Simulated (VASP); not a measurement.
# B19N17 (a cell with a defect) in VASP: relaxation of the atoms with PBE

Aim: the relaxation of the atoms of B19N17 (a cell with a defect) with PBE.

All numbers are computed with VASP 6.6.1; they aren't measurements. Logs are shortened: lines on timing, memory, paths and dates and some standing lists are left out, and cuts for length are marked.

**1. The cell of the first run**

The cell holds a defect, 36 atoms: a = 7.465 Å, b = 7.465 Å, c = 6.495 Å, α = 90.00°, β = 90.00°, γ = 120.00°.

**2. Relaxation of the atoms, PBE, collinear spin**

The input, INCAR:

```
SYSTEM = B19N17
  PREC = Accurate
  ENCUT = 520
  EDIFF = 1E-7
  ISMEAR = 0
  SIGMA = 0.01
  LREAL = Auto
  LASPH = .True.
  NELM = 200
  ALGO = Normal
  ISIF = 2
  LWAVE = .False.
  LCHARG = .False.
  ISPIN = 2
  MAGMOM = 0 0 0.01 0 0 0 0.02 0 0.09 0 0.18 0.01 0 0 0 0.02 0 0 0 0 0 0 0.03 0 0 0 0.05 0.01 0 0.03 0 0 0 0.05 0 0
  LORBIT = 11
  NUPDOWN = 1.0
  GGA = PE
  IBRION = 2
  NSW = 100
  EDIFFG = -0.03
  NELECT = 141.0
  GGA_COMPAT = .False.
  NELMIN = 4
```

The input, KPOINTS:

```
Automatic mesh
0
Gamma
  1 1 1
  0.25 0.25 0.25
```

The input, POSCAR:

```
B19N17
1.0
    7.4650312800      0.0000000000      0.0000000000
   -3.7325156400      6.4649067300      0.0000000000
    0.0000000000      0.0000000000      6.4954828800
B N
19 17
Direct
    0.1111111100      0.2222222200      0.2500000000
    0.2222222200      0.1111111100      0.7500000000
    0.1111111100      0.5555555600      0.2500000000
    0.2222222200      0.4444444400      0.7500000000
    0.1111111100      0.8888888900      0.2500000000
    0.2222222200      0.7777777800      0.7500000000
    0.4444444400      0.2222222200      0.2500000000
    0.5555555600      0.1111111100      0.7500000000
    0.4444444400      0.5555555600      0.2500000000
    0.5555555600      0.4444444400      0.7500000000
    0.5555555600      0.4444444400      0.2500000000
    0.4444444400      0.8888888900      0.2500000000
    0.5555555600      0.7777777800      0.7500000000
    0.7777777800      0.2222222200      0.2500000000
    0.8888888900      0.1111111100      0.7500000000
    0.7777777800      0.5555555600      0.2500000000
    0.8888888900      0.4444444400      0.7500000000
    0.7777777800      0.8888888900      0.2500000000
    0.8888888900      0.7777777800      0.7500000000
    0.1111111100      0.2222222200      0.7500000000
    0.2222222200      0.1111111100      0.2500000000
    0.1111111100      0.5555555600      0.7500000000
    0.2222222200      0.4444444400      0.2500000000
    0.1111111100      0.8888888900      0.7500000000
    0.2222222200      0.7777777800      0.2500000000
    0.4444444400      0.2222222200      0.7500000000
    0.5555555600      0.1111111100      0.2500000000
    0.4444444400      0.5555555600      0.7500000000
    0.4444444400      0.8888888900      0.7500000000
    0.5555555600      0.7777777800      0.2500000000
    0.7777777800      0.2222222200      0.7500000000
    0.8888888900      0.1111111100      0.2500000000
    0.7777777800      0.5555555600      0.7500000000
    0.8888888900      0.4444444400      0.2500000000
    0.7777777800      0.8888888900      0.7500000000
    0.8888888900      0.7777777800      0.2500000000
```

Potentials or basis: VASP PAW PBE potentials, release 64 (B, N).

The run is started by

```
cat potpaw_PBE.64/B/POTCAR potpaw_PBE.64/N/POTCAR > POTCAR
mpirun -np 1 vasp_std > vasp.out
```

OUTCAR:

```text
SYSTEM = B19N17
   PREC = Accurate
   ENCUT = 520
   EDIFF = 1E-7
   ISMEAR = 0
   LREAL = Auto
   LASPH = .True.
   NELM = 200
   ISIF = 2
   ISPIN = 2
   LORBIT = 11
   NUPDOWN = 1.0
   GGA = PE
   IBRION = 2
   NSW = 100
   EDIFFG = -0.03
   NELECT = 141.0
   NELMIN = 4

 ion  position               nearest neighbor table
   1  0.111  0.222  0.250-  21 1.44  32 1.44  23 1.44
   2  0.222  0.111  0.750-  20 1.44  26 1.44  24 1.44
   3  0.111  0.556  0.250-  34 1.44  25 1.44  23 1.44
   4  0.222  0.444  0.750-  28 1.44  20 1.44  22 1.44
   5  0.111  0.889  0.250-  25 1.44  36 1.44  21 1.44
   6  0.222  0.778  0.750-  24 1.44  29 1.44  22 1.44
[... 28 lines left out ...]
  35  0.778  0.889  0.750-  19 1.44  13 1.44  15 1.44
  36  0.889  0.778  0.250-  18 1.44   5 1.44  16 1.44

  LATTYP: Found a hexagonal cell.
 ALAT       =     7.4650312800
 C/A-ratio  =     0.8701213212

  Lattice vectors:

 A1 = (   7.4650312800,   0.0000000000,   0.0000000000)
 A2 = (  -3.7325156400,   6.4649067300,   0.0000000000)
 A3 = (   0.0000000000,   0.0000000000,   6.4954828800)

Analysis of symmetry for initial positions (statically):
=====================================================================
 Subroutine PRICEL returns:
 Original cell was already a primitive cell.

 Routine SETGRP: Setting up the symmetry group for a
 hexagonal supercell.

 Subroutine GETGRP returns: Found 12 space group operations
 (whereof  2 operations were pure point group operations)
 out of a pool of 24 trial point group operations.

The static configuration has the point symmetry C_1h.
 The point group associated with its full space group is D_3h.

Analysis of symmetry for dynamics (positions and initial velocities):
=====================================================================
 Subroutine PRICEL returns:
 Original cell was already a primitive cell.

 Routine SETGRP: Setting up the symmetry group for a
 hexagonal supercell.

 Subroutine GETGRP returns: Found 12 space group operations
 (whereof  2 operations were pure point group operations)
 out of a pool of 24 trial point group operations.

The dynamic configuration has the point symmetry C_1h.
 The point group associated with its full space group is D_3h.

Analysis of structural, dynamic, and magnetic symmetry:
=====================================================================
 Subroutine PRICEL returns:
 Original cell was already a primitive cell.

 Routine SETGRP: Setting up the symmetry group for a
 hexagonal supercell.

 Subroutine GETGRP returns: Found  4 space group operations
 (whereof  2 operations were pure point group operations)
 out of a pool of 24 trial point group operations.

The overall configuration has the point symmetry C_1h.
 The point group associated with its full space group is C_2v.

 Subroutine INISYM returns: Found  4 space group operations
 (whereof  2 operations are pure point group operations),
 and found     1 'primitive' translations

----------------------------------------------------------------------------------------

                                     Primitive cell

  volume of cell :     313.4768

  direct lattice vectors                    reciprocal lattice vectors
     7.465031280  0.000000000  0.000000000     0.133957912  0.077340636  0.000000000
    -3.732515640  6.464906730  0.000000000     0.000000000  0.154681273  0.000000000
     0.000000000  0.000000000  6.495482880     0.000000000  0.000000000  0.153953142

  length of vectors
     7.465031280  7.465031281  6.495482880     0.154681273  0.154681273  0.153953142

  position of ions in fractional coordinates (direct lattice)
     0.111111110  0.222222220  0.250000000
     0.222222220  0.111111110  0.750000000
     0.111111110  0.555555560  0.250000000
     0.222222220  0.444444440  0.750000000
     0.111111110  0.888888890  0.250000000
     0.222222220  0.777777780  0.750000000
[... 28 lines left out ...]
     0.777777780  0.888888890  0.750000000
     0.888888890  0.777777780  0.250000000

  ion indices of the primitive-cell ions
   primitive index   ion index
                 1           1
                 2           2
                 3           3
                 4           4
[... 67 lines left out ...]
   dimension x,y,z NGXF=   112 NGYF=  112 NGZF=   96
   ions per type =              19  17
   NGX,Y,Z   is equivalent  to a cutoff of  12.47, 12.47, 12.29 a.u.
   NGXF,Y,Z  is equivalent  to a cutoff of  24.94, 24.94, 24.57 a.u.
 SYSTEM =  B19N17
   PREC   = accura    normal or accurate (medium, high low for compatibility)
   ISTART =      0    job   : 0-new  1-cont  2-samecut
   ICHARG =      2    charge: 1-file 2-atom 10-const
   ISPIN  =      2    spin polarized calculation?
   LNONCOLLINEAR =      F non collinear calculations
   LSORBIT =      F    spin-orbit coupling
   LASPH  =      T    aspherical Exc in radial PAW
   ENCUT  =  520.0 eV  38.22 Ry    6.18 a.u.  13.88 13.88 12.08*2*pi/ulx,y,z
   NELM   =    200;   NELMIN=  4; NELMDL= -5     # of ELM steps
   EDIFF  = 0.1E-06   stopping-criterion for ELM
   LREAL  =      T    real-space projection
   EDIFFG = -.3E-01   stopping-criterion for IOM
   NSW    =    100    number of steps for IOM
   IBRION =      2    ionic relax: 0-MD 1-quasi-New 2-CG
   NFREE  =      1    steps in history (QN), initial steepest desc. (CG)
   ISIF   =      2    stress and relaxation
   ISYM   =      2    0-nonsym 1-usesym 2-fastsym
   POTIM  = 0.5000    time-step for ionic-motion
   TEBEG  =    0.0;   TEEND  =   0.0 temperature during run
   PSTRESS=    0.0 pullay stress
   NELECT =     141.0000    total number of electrons
   NUPDOWN=       1.0000    fix difference up-down
   EMIN   =  10.00;   EMAX   =-10.00  energy-range for DOS
   EFERMI =   0.00;   METHOD = LEGACY
   ISMEAR =     0;   SIGMA  =   0.01  broadening in eV -4-tet -1-fermi 0-gaus
   EFERMI_NEDOS =   21; number of points for ismear=-14 and -15
   IALGO  =     38    algorithm
   IMIX   =      4    mixing-type and parameters
     AMIX     =   0.40;   BMIX     =  1.00
     AMIX_MAG =   1.60;   BMIX_MAG =  1.00
  volume/ion in A,a.u.               =       8.71        58.76
  Fermi-wavevector in a.u.,A,eV,Ry     =   1.254333  2.370345 21.406735  1.573351
  Thomas-Fermi vector in A             =   2.388143
   LORBIT       =     11    0 simple, 1 ext, 2 COOP (PROOUT), +10 PAW based schemes
   GGA     = PE    functional components
   LHFCALC =     F    Hartree Fock is set to
   AEXX    =    0.0000 exact exchange contribution
   IVDW    =     0    specifies the selected vdW correction
   LEPSILON=     F    determine dielectric tensor
   LRPA    =     F    only Hartree local field effects (RPA)
 conjugate gradient relaxation of ions
 spin polarized calculation
 Gauss-broadening in eV      SIGMA  =   0.01
  energy-cutoff  :      520.00
  volume of cell :      313.48
 maximum number of plane-waves:      8452
   NGX = 27   NGY = 27   NGZ = 25

--------------------------------------- Ionic step        1  -------------------------------------------

 number of electron     141.0000000 magnetization       0.9999999

 Free energy of the ion-electron system (eV)
  ---------------------------------------------------
  ext. energy  EPLUGINS =         0.00000000
  ---------------------------------------------------
  free energy    TOTEN  =      -308.42643928 eV

  energy without entropy =     -308.42643928  energy(sigma->0) =     -308.42643928

------------------------ aborting loop because EDIFF is reached ----------------------------------------

  FORCE on cell =-STRESS in cart. coord.  units (eV):
  Direction    XX          YY          ZZ          XY          YZ          ZX
  --------------------------------------------------------------------------------------
  -------------------------------------------------------------------------------------
  Total       36.3193151     36.3185821     -3.7623739     -0.0006348     -0.0000000      0.0000000
  in kB      185.6277472    185.6240011    -19.2294647     -0.0032443     -0.0000000      0.0000000
  external PRESSURE =     117.3407612 kB  Pullay stress =       0.0000000 kB
[... 547 lines left out ...]
--------------------------------------- Ionic step        9  -------------------------------------------

 number of electron     140.9999998 magnetization       1.0000000

 Free energy of the ion-electron system (eV)
  ---------------------------------------------------
  ext. energy  EPLUGINS =         0.00000000
  ---------------------------------------------------
  free energy    TOTEN  =      -310.08222067 eV

  energy without entropy =     -310.08222067  energy(sigma->0) =     -310.08222067

 E-fermi :   2.3638     XC(G=0): -10.2000

 val. band max:        2.2850856007   @ k =  -0.2500   0.5000   0.2500
 cond. band min:       2.5395937682   @ k =  -0.2500   0.5000   0.2500
 fundamental gap:      0.2545081675
 Fermi energy:         2.3637952501

 spin component 1

 k-point     1 :       0.2500    0.2500    0.2500
  band No.  band energies     occupation
      1     -15.2563      1.00000
      2     -14.8455      1.00000
      3     -14.5745      1.00000
      4     -14.4216      1.00000
      5     -14.0545      1.00000
      6     -14.0335      1.00000
[... 159 lines left out ...]
     81       9.1932      0.00000
     82       9.3664      0.00000
 Fermi energy:         2.3637952501

 spin component 2

 k-point     1 :       0.2500    0.2500    0.2500
  band No.  band energies     occupation
      1     -15.2143      1.00000
      2     -14.8050      1.00000
      3     -14.5682      1.00000
      4     -14.3623      1.00000
      5     -14.0470      1.00000
      6     -14.0299      1.00000
[... 159 lines left out ...]
     81       9.2412      0.00000
     82       9.3804      0.00000
 [bands above 82 left out]

------------------------ aborting loop because EDIFF is reached ----------------------------------------

  FORCE on cell =-STRESS in cart. coord.  units (eV):
  Direction    XX          YY          ZZ          XY          YZ          ZX
  --------------------------------------------------------------------------------------
  -------------------------------------------------------------------------------------
  Total       35.5625558     35.5639624     -3.4586115      0.0012181      0.0000000      0.0000000
  in kB      181.7599565    181.7671453    -17.6769373      0.0062256      0.0000000      0.0000000
  external PRESSURE =     115.2833882 kB  Pullay stress =       0.0000000 kB
[... 51 lines left out ...]
  FREE ENERGIE OF THE ION-ELECTRON SYSTEM (eV)
  ---------------------------------------------------
  free  energy   TOTEN  =      -310.0822206702 eV

  energy  without entropy=     -310.0822206702  energy(sigma->0) =     -310.08222067

 reached required accuracy - stopping structural energy minimisation

 total charge

# of ion       s       p       d       tot
------------------------------------------
    1        0.756   1.426   0.000   2.182
    2        0.756   1.444   0.000   2.200
    3        0.776   1.486   0.000   2.262
    4        0.756   1.444   0.000   2.200
    5        0.776   1.486   0.000   2.262
    6        0.756   1.442   0.000   2.198
[... 28 lines left out ...]
   35        1.232   2.798   0.000   4.030
   36        1.243   2.817   0.000   4.060
--------------------------------------------------
tot         35.667  75.172   0.000 110.839

 magnetization (x)

# of ion       s       p       d       tot
------------------------------------------
    1        0.001   0.001   0.000   0.002
    2       -0.000   0.000   0.000   0.000
    3        0.002   0.021   0.000   0.024
    4       -0.000   0.000   0.000   0.000
    5        0.002   0.021   0.000   0.024
    6       -0.000  -0.000   0.000  -0.000
[... 28 lines left out ...]
   35       -0.000  -0.000   0.000  -0.000
   36        0.002   0.029   0.000   0.031
--------------------------------------------------
tot          0.054   0.824   0.000   0.878
```

Run time: 38 min. Hardware: 1 thread of Oxide Virtual Turin-like, shared host; peak memory 0.52 GiB.

What came out:

```
Free energy                                           : -310.0822 eV
Energy gained by relaxing                             : 46.0 meV/atom
Ionic steps                                           : 9
Largest force after relaxing                          : 0.007 eV/Å
Net moment                                            : 1.00 μB per cell
Site moments                                          : B +0.00, +0.02, -0.00, +0.10, +0.31 (each value once); N -0.00, +0.03, +0.00, +0.01 (each value once) μB
Valence electrons inside the program's atomic spheres : B 2.18, 2.20, 2.26, 2.28, 2.11 (each value once); N 4.03, 4.06, 4.04, 4.05 (each value once)
```

Forces in eV/Å, atoms in the order of the input:
```
B    0.001  0.000  0.000
B    0.002  0.002  0.000
B   -0.001 -0.007  0.000
B    0.003  0.001  0.000
B   -0.006  0.003  0.000
B    0.000  0.000  0.000
B    0.000 -0.006  0.000
B   -0.002  0.002  0.000
B   -0.005  0.003  0.000
B    0.000  0.000  0.000
B    0.001  0.000  0.000
B    0.006  0.004  0.000
B    0.001 -0.003  0.000
B   -0.001  0.000  0.000
B    0.000  0.000  0.000
B    0.005  0.003  0.000
B   -0.003  0.001  0.000
B    0.000 -0.001  0.000
B   -0.001 -0.003  0.000
N   -0.002 -0.001  0.000
N   -0.005  0.001  0.000
N    0.000  0.002  0.000
N   -0.002 -0.005  0.000
N    0.002 -0.001  0.000
N    0.000  0.000  0.000
N    0.000 -0.001  0.000
N    0.005  0.001  0.000
N   -0.001  0.001  0.000
N   -0.002 -0.001  0.000
N    0.003  0.004  0.000
N    0.002 -0.001  0.000
N    0.000  0.000  0.000
N    0.001  0.000  0.000
N    0.001 -0.005  0.000
N    0.000  0.002  0.000
N   -0.003  0.004  0.000
```

The path:
```csv
step,energy change (eV),largest force (eV/Å),pressure (GPa)
1,0.0000,7.4083,11.73
2,1.9716,9.4129,15.70
3,-1.4811,1.8196,11.58
4,-1.1746,3.1094,11.73
5,-1.6417,0.5985,11.47
6,-1.6348,0.7561,11.64
7,-1.6555,0.0700,11.53
8,-1.6547,0.1612,11.52
9,-1.6558,0.0072,11.53
```

Final structure:
```
B N
1.0
     7.46503    0.00000    0.00000
    -3.73252    6.46491    0.00000
     0.00000    0.00000    6.49548
B N
19 17
Direct
  0.10958 0.22146 0.25000
  0.22190 0.11076 0.75000
  0.11206 0.55746 0.25000
  0.22190 0.44447 0.75000
  0.11206 0.88794 0.25000
  0.22222 0.77778 0.75000
  0.43245 0.19823 0.25000
  0.55553 0.11076 0.75000
  0.43245 0.56755 0.25000
  0.55556 0.44444 0.75000
  0.55556 0.44444 0.25000
  0.44254 0.88794 0.25000
  0.55553 0.77810 0.75000
  0.77854 0.22146 0.25000
  0.88889 0.11111 0.75000
  0.80177 0.56755 0.25000
  0.88924 0.44447 0.75000
  0.77854 0.89042 0.25000
  0.88924 0.77810 0.75000
  0.11115 0.22225 0.75000
  0.21757 0.10686 0.25000
  0.11112 0.55558 0.75000
  0.21757 0.44405 0.25000
  0.11113 0.88887 0.75000
  0.22222 0.77778 0.25000
  0.44438 0.22210 0.75000
  0.55595 0.10686 0.25000
  0.44438 0.55562 0.75000
  0.44442 0.88888 0.75000
  0.55595 0.78243 0.25000
  0.77776 0.22224 0.75000
  0.88889 0.11111 0.25000
  0.77790 0.55562 0.75000
  0.89314 0.44405 0.25000
  0.77775 0.88885 0.75000
  0.89314 0.78243 0.25000
```

Caveat: the k points lie up to 0.49 Å⁻¹ apart; the cell carries a net charge on a neutralising background, which shifts energy and pressure; the cell is charged against a uniform background, so pressure and absolute levels hang on convention; the total moment is fixed, so each spin has its own Fermi level and the state may be an excited one.
